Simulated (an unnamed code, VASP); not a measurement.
Si in VASP and in the unnamed code

```
Si
1.0
     6.72321   -1.86577   -0.09142
     6.72321    1.86577   -0.09142
    -0.80882    0.00000    6.76192
Si
8
Cartesian
  0.0415 0.0482 5.9006
  12.5961 0.0482 0.6785
  6.9910 0.0534 4.3176
  5.6466 0.0534 2.2615
  2.8165 -0.1347 0.3470
  9.8211 -0.1347 6.2321
  9.3022 0.0331 3.8268
  3.3353 0.0331 2.7523
```

Change from the starting cell: mode 4 frozen in at -0.140 Å, strain +e along z and -e/2 along x and y +0.0700.

Alike in both runs: task single point; functional PBE; k mesh 10 × 10 × 6; occupations gaussian, width 0.03 eV; no spin polarisation.

|  | VASP | unnamed code |
| --- | --- | --- |
| version | VASP 6.6.1 | unnamed code |
| potentials or method | VASP PAW PBE potentials, release 64 (Si) | scalar-relativistic, plane waves, PAW |
| plane-wave cutoff (eV) | 520 | 420 |
| valence electrons in the cell | 32 | 32 |

The unnamed code gave:

```
gap on the k mesh at the Fermi level (eV)                     : 0.38
least direct gap on the mesh (eV)                             : 0.95
pressure (GPa)                                                : 0.1
traceless stress, the component that is largest in VASP (GPa) : -9.21
rms of the force components (eV/Å)                            : 0.376
```

Q: Which values does VASP return?

A: gap on the k mesh at the Fermi level (eV): 0.38; least direct gap on the mesh (eV): 0.95; pressure (GPa): 0.1; traceless stress, the component that is largest in VASP (GPa): -9.23; rms of the force components (eV/Å): 0.375.

Atom by atom the forces differ by 0.002 eV/Å (rms over components). The functional is the same, so the differences come from potentials, cutoffs and numerics.

Run times:

- unnamed code: 18 s of wall time on 4 threads of an Arm Neoverse V1, started by `dft run input.yaml --threads 4 --pin off --max-ram 8192MiB --backend cpu --events-out ev --progress --plain --runs-dir out`.

Each run was timed once on a host shared with other jobs, which can slow it. A run may also have computed things that aren't shown. The unnamed code was a development build. These times show the scale of the cost.
